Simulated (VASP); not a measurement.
# Co4O5 in VASP: single point with PBEsol

Aim: the single point of Co4O5 with PBEsol.

Program: VASP 6.6.1. These are calculated values, not measurements. Logs are shortened: lines on timing, memory, paths and dates and some standing lists are left out, and cuts for length are marked.

## (1) The cell of the first run

The cell holds a slab with vacuum, 9 atoms: a = 2.946 Å, b = 2.946 Å, c = 25.250 Å, α = 90.00°, β = 90.00°, γ = 90.00°.

## (2) Single point, PBEsol, collinear spin, ferromagnetic start

File INCAR:

```
PREC = Accurate
ENCUT = 520
EDIFF = 1E-6
ISMEAR = 0
SIGMA = 0.1
LREAL = F
LASPH = T
NELM = 200
ALGO = Normal
ISIF = 2
LWAVE = F
LCHARG = F
ISPIN = 2
MAGMOM = 2.56 2.74 2.67 2.6 0.32 0.4 0.41 0.36 2
LORBIT = 11
LMAXMIX = 4
LDIPOL = T
IDIPOL = 3
DIPOL = 0.5 0.5 0.483
GGA = PS
NBANDS = 63
GGA_COMPAT = F
NELMDL = -8
```

File KPOINTS:

```
regular mesh
0
Gamma
  10 10 1
```

File POSCAR:

```
Co4O5
1.0
    2.9464519461      0.0000000000      0.0000000000
    0.0000000000      2.9464519461      0.0000000000
    0.0000000000      0.0000000000     25.2503684546
Co O
4 5
Direct
    0.5000000000      0.5000000000      0.3366287512
    0.0000000000      0.0000000000      0.4191406621
    0.5000000000      0.5000000000      0.5109491782
    0.0000000000      0.0000000000      0.5819236396
    0.0000000000      0.0000000000      0.3366287512
    0.5000000000      0.5000000000      0.4191406621
    0.0000000000      0.0000000000      0.5013158959
    0.5000000000      0.5000000000      0.5909722610
    0.5000000000      0.5000000000      0.6477126707
```

Potentials or basis: VASP PAW PBE potentials, release 64 (Co_sv, O).

Run with:

```
$ cat potpaw_PBE.64/Co_sv/POTCAR potpaw_PBE.64/O/POTCAR > POTCAR
$ mpirun -np 1 vasp_std > vasp.out
```

OUTCAR:

```text
PREC = Accurate
   ENCUT = 520
   EDIFF = 1E-6
   ISMEAR = 0
   LREAL = F
   LASPH = T
   NELM = 200
   ISIF = 2
   ISPIN = 2
   LORBIT = 11
   GGA = PS
   NELMDL = -8

 ion  position               nearest neighbor table
   1  0.500  0.500  0.337-   5 2.08   5 2.08   5 2.08   5 2.08   6 2.08
   2  0.000  0.000  0.419-   7 2.07   6 2.08   6 2.08   6 2.08   6 2.08   5 2.08
   3  0.500  0.500  0.511-   8 2.02   7 2.10   7 2.10   7 2.10   7 2.10
   4  0.000  0.000  0.582-   7 2.04   8 2.10   8 2.10   8 2.10   8 2.10
   5  0.000  0.000  0.337-   1 2.08   1 2.08   1 2.08   1 2.08   2 2.08
   6  0.500  0.500  0.419-   2 2.08   2 2.08   2 2.08   2 2.08   1 2.08
   7  0.000  0.000  0.501-   4 2.04   2 2.07   3 2.10   3 2.10   3 2.10   3 2.10
   8  0.500  0.500  0.591-   9 1.43   3 2.02   4 2.10   4 2.10   4 2.10   4 2.10
   9  0.500  0.500  0.648-   8 1.43

  LATTYP: Found a simple tetragonal cell.
 ALAT       =     2.9464519461
 C/A-ratio  =     8.5697540352

  Lattice vectors:

 A1 = (   2.9464519461,   0.0000000000,   0.0000000000)
 A2 = (   0.0000000000,   2.9464519461,   0.0000000000)
 A3 = (   0.0000000000,   0.0000000000,  25.2503684546)

Analysis of symmetry for initial positions (statically):
=====================================================================
 Subroutine PRICEL returns:
 Original cell was already a primitive cell.

 Routine SETGRP: Setting up the symmetry group for a
 simple tetragonal supercell.

 Subroutine GETGRP returns: Found  8 space group operations
 (whereof  8 operations were pure point group operations)
 out of a pool of 16 trial point group operations.

The static configuration has the point symmetry C_4v.

Analysis of symmetry for dynamics (positions and initial velocities):
=====================================================================
 Subroutine PRICEL returns:
 Original cell was already a primitive cell.

 Routine SETGRP: Setting up the symmetry group for a
 simple tetragonal supercell.

 Subroutine GETGRP returns: Found  8 space group operations
 (whereof  8 operations were pure point group operations)
 out of a pool of 16 trial point group operations.

The dynamic configuration has the point symmetry C_4v.

Analysis of structural, dynamic, and magnetic symmetry:
=====================================================================
 Subroutine PRICEL returns:
 Original cell was already a primitive cell.

 Routine SETGRP: Setting up the symmetry group for a
 simple tetragonal supercell.

[... 168 lines left out ...]

 val. band max:       -0.2025450993   @ k =   0.5000   0.2000   0.0000
 cond. band min:      -0.2022249728   @ k =   0.2000   0.2000   0.0000
 fundamental gap:      0.0003201265
 Fermi energy:        -0.2023988854

 spin component 1

 k-point     1 :       0.0000    0.0000    0.0000
  band No.  band energies     occupation
      1     -96.8199      1.00000
      2     -96.7206      1.00000
      3     -96.6519      1.00000
      4     -96.3802      1.00000
      5     -60.2523      1.00000
      6     -60.2523      1.00000
[... 1333 lines left out ...]
     60       7.2036      0.00000
     61       8.4522      0.00000
 Fermi energy:        -0.2023988854

 spin component 2

 k-point     1 :       0.0000    0.0000    0.0000
  band No.  band energies     occupation
      1     -93.8860      1.00000
      2     -93.8677      1.00000
      3     -93.8468      1.00000
      4     -93.8350      1.00000
      5     -57.4172      1.00000
      6     -57.3598      1.00000
[... 1333 lines left out ...]
     60       7.9952      0.00000
     61       8.9857      0.00000
 [bands above 61 left out]

------------------------ aborting loop because EDIFF is reached ----------------------------------------

 vacuum level on the upper side and lower side of the slab       (xc-potential included)         1.666        -1.575

  FORCE on cell =-STRESS in cart. coord.  units (eV):
  Direction    XX          YY          ZZ          XY          YZ          ZX
  --------------------------------------------------------------------------------------
  -------------------------------------------------------------------------------------
  Total       -5.7298110     -5.7298110      1.2036839      0.0000000      0.0000000     -0.0000000
  in kB      -41.8778553    -41.8778553      8.7974455      0.0000000      0.0000000     -0.0000000
  external PRESSURE =     -24.9860884 kB  Pullay stress =       0.0000000 kB

 VOLUME and BASIS-vectors are now :
 -----------------------------------------------------------------------------
  energy-cutoff  :      520.00
  volume of cell :      219.21
      direct lattice vectors                 reciprocal lattice vectors
     2.946451946  0.000000000  0.000000000     0.339391247  0.000000000  0.000000000
     0.000000000  2.946451946  0.000000000     0.000000000  0.339391247  0.000000000
     0.000000000  0.000000000 25.250368455     0.000000000  0.000000000  0.039603382

 POSITION                                       TOTAL-FORCE (eV/Angst)
 -----------------------------------------------------------------------------------
      1.47323      1.47323      8.50000         0.000000      0.000000      0.585621
      0.00000      0.00000     10.58346        -0.000000      0.000000     -0.173670
      1.47323      1.47323     12.90166        -0.000000      0.000000     -1.416340
      0.00000      0.00000     14.69379        -0.000000      0.000000      0.200262
      0.00000      0.00000      8.50000        -0.000000      0.000000     -0.365029
      1.47323      1.47323     10.58346        -0.000000     -0.000000      0.124155
      0.00000      0.00000     12.65841        -0.000000      0.000000     -0.097449
      1.47323      1.47323     14.92227        -0.000000      0.000000      0.848622
      1.47323      1.47323     16.35498        -0.000000      0.000000      0.293828
 -----------------------------------------------------------------------------------
    total drift:                                0.000000     -0.000000     -0.014533

  FREE ENERGIE OF THE ION-ELECTRON SYSTEM (eV)
  ---------------------------------------------------
  free  energy   TOTEN  =       -58.2361501064 eV

  energy  without entropy=      -58.1540572887  energy(sigma->0) =      -58.19510370

 vacuum level on the upper side and lower side of the slab         7.232         3.918

 total charge

# of ion       s       p       d       tot
------------------------------------------
    1        2.147   6.057   6.672  14.877
    2        2.154   6.072   6.652  14.877
    3        2.141   6.060   6.741  14.942
    4        2.124   6.051   6.796  14.971
    5        1.551   3.384   0.000   4.934
    6        1.553   3.408   0.000   4.961
    7        1.551   3.419   0.000   4.969
    8        1.559   3.387   0.000   4.947
    9        1.620   3.161   0.000   4.781
--------------------------------------------------
tot         16.399  40.999  26.861  84.259

 magnetization (x)

# of ion       s       p       d       tot
------------------------------------------
    1        0.016   0.012   2.345   2.374
    2        0.012   0.010   2.427   2.450
    3        0.012   0.007   2.330   2.350
    4        0.010   0.007   2.110   2.127
    5        0.024   0.239   0.000   0.263
    6        0.030   0.294   0.000   0.324
    7        0.030   0.266   0.000   0.296
    8        0.024   0.144   0.000   0.168
    9        0.000   0.164   0.000   0.164
--------------------------------------------------
tot          0.159   1.142   9.213  10.514
```

It took 20 min on 1 thread of Intel Xeon 6975P-C (Granite Rapids), shared host; peak memory 0.66 GiB.

What came out:

```yaml
Free_energy: -58.2362 eV
Largest_force: 1.416 eV/Å
Net_moment: 10.95 μB per cell
Site_moments: Co +2.37, +2.45, +2.35, +2.13; O +0.26, +0.32, +0.30, +0.17, +0.16 μB
Valence_electrons_inside_the_program's_atomic_spheres: Co 14.88, 14.94, 14.97 (each value once); O 4.93, 4.96, 4.97, 4.95, 4.78
```

Forces on the atoms (eV/Å):
```
Co   0.000  0.000  0.586
Co   0.000  0.000 -0.174
Co   0.000  0.000 -1.416
Co   0.000  0.000  0.200
O    0.000  0.000 -0.365
O    0.000  0.000  0.124
O    0.000  0.000 -0.097
O    0.000  0.000  0.849
O    0.000  0.000  0.294
```

Levels at points of the mesh, in eV from the Fermi level:
Spin up:
| k point | band 51 | band 52 | band 53 | band 54 | band 55 | band 56 | band 57 | band 58 | band 59 | band 60 |
| --- | --- | --- | --- | --- | --- | --- | --- | --- | --- | --- |
| (0.00, 0.00, 0.00) | -1.57 | -1.57 | -1.51 | -0.45 | -0.45 | 0.80 | 1.58 | 2.71 | 3.80 | 4.47 |
| (0.50, 0.00, 0.00) | -0.07 | 0.01 | 0.27 | 0.39 | 0.46 | 3.54 | 4.93 | 4.99 | 5.87 | 5.96 |
| (0.50, 0.50, 0.00) | -1.65 | -1.62 | -1.36 | -1.36 | -1.34 | 3.59 | 5.05 | 5.34 | 6.93 | 7.41 |
Spin down:
```tsv
k point	band 41	band 42	band 43	band 44	band 45	band 46	band 47	band 48
(0.00, 0.00, 0.00)	-0.52	-0.32	-0.29	-0.13	0.07	0.07	0.13	0.15
(0.50, 0.00, 0.00)	-0.17	-0.16	-0.09	-0.05	0.01	0.18	0.21	0.50
(0.50, 0.50, 0.00)	-0.11	0.13	0.17	0.17	0.19	0.23	0.28	0.43
```

Caveat: the PAW data sets were made with another functional, which shifts forces and pressure a little; semilocal functionals often make such compounds metallic where correlation or magnetic order opens a gap, which also shifts bond lengths. With open d or f shells a metallic result of PBEsol can be an artefact of self-interaction; +U or a hybrid may open a gap.
